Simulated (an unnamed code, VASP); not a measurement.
## Two plane-wave programs on AgB2Au

File INCAR:

```
PREC = Accurate
ENCUT = 600
EDIFF = 1E-7
ISMEAR = 0
SIGMA = 0.1
LREAL = F
LASPH = T
NELM = 60
ALGO = Normal
ISIF = 3
LWAVE = F
LCHARG = F
GGA = PE
IBRION = 2
NSW = 90
EDIFFG = -0.04
```

Contents of KPOINTS:

```
regular mesh
0
Gamma
  6 6 4
```

Contents of POSCAR:

```
AgB2Au
1.0
    3.1646095000      0.0000000000      0.0000000000
    0.0000000000      3.2728814400      0.0000000000
    0.0000000000      0.0000000000      5.6742851500
Ag B Au
1 2 1
Direct
    0.5000000000      0.0000000000      0.0000000000
    0.0000000000      0.0000000000      0.6611347800
    0.0000000000      0.0000000000      0.3388652200
    0.5000000000      0.0000000000      0.5000000000
```

Input for the unnamed code:

```yaml
crystal:
  lattice:
    - [3.1646095, 0.0, 0.0]
    - [0.0, 3.27288144, 0.0]
    - [0.0, 0.0, 5.67428515]
  atoms:
    - { symbol: Ag, position: [0.5, 0.0, 0.0] }
    - { symbol: B, position: [0.0, 0.0, 0.66113478] }
    - { symbol: B, position: [0.0, 0.0, 0.33886522] }
    - { symbol: Au, position: [0.5, 0.0, 0.5] }
basis:
  ecutwfc: 420
kpoints:
  mp_grid: { grid: [6, 6, 4] }
hamiltonian:
  xc: pbe
scf:
  occupations: { method: gaussian, width: 0.1 }
  lower_state_search: "off"
output:
  forces: true
  stress: true
  eigenvalues: true
relax:
  adjacent_minimum: "off"
  f_tol: 0.04
  max_steps: 70
  cell: { stress_tol: 0.4 }
```

Alike in both runs: task relaxation of cell and atoms; functional PBE; k mesh 6 × 6 × 4; occupations gaussian, width 0.1 eV; no spin polarisation.

|  | VASP | unnamed code |
| --- | --- | --- |
| version | VASP 6.6.1 | unnamed code |
| potentials or method | VASP PAW PBE potentials, release 64 (Ag, B, Au), cutoff 600 eV | scalar-relativistic, plane waves, PAW |
| valence electrons in the cell | 28 | 44 |

```tsv
	VASP	unnamed code	unnamed code less VASP
gap on the k mesh at the Fermi level, each at its own relaxed structure (eV)	none	none	-
relaxed volume (Å³/atom)	22.61	19.82	-2.789
relaxed cell length with the largest relative difference (Å)	4.579	3.997	-0.5823
```

A gap of «none» marks a metal or a gap that the smearing closes. One of these differences is far larger than is usual between the two programs; its cause wasn't traced. VASP's potentials hold 28 valence electrons a cell and the unnamed code's 44, so a difference there can come from the potentials and not from the codes.

Spin-orbit coupling is off throughout. Noted on VASP's run: the volume moved by over 15 %.

Cost of the runs:

|  | unnamed code | VASP |
| --- | --- | --- |
| wall time | 85 s | not given |
| run on | 1 thread | 1 core |
| processor | Arm Neoverse V1 | Intel Xeon Platinum 8259CL (Skylake/Cascade Lake) |
| launch command | `dft run input.yaml --threads 1 --pin off --max-ram 2560MiB --backend cpu --events-out ev --progress --plain --runs-dir out` | `mpirun -np 1 vasp_std > vasp.out` |

Each time is that of a single run on a shared host, so it is rough. The unnamed code's time covers its whole relaxation, of 17 steps. The unnamed code was a development build. These times show the scale of the cost.
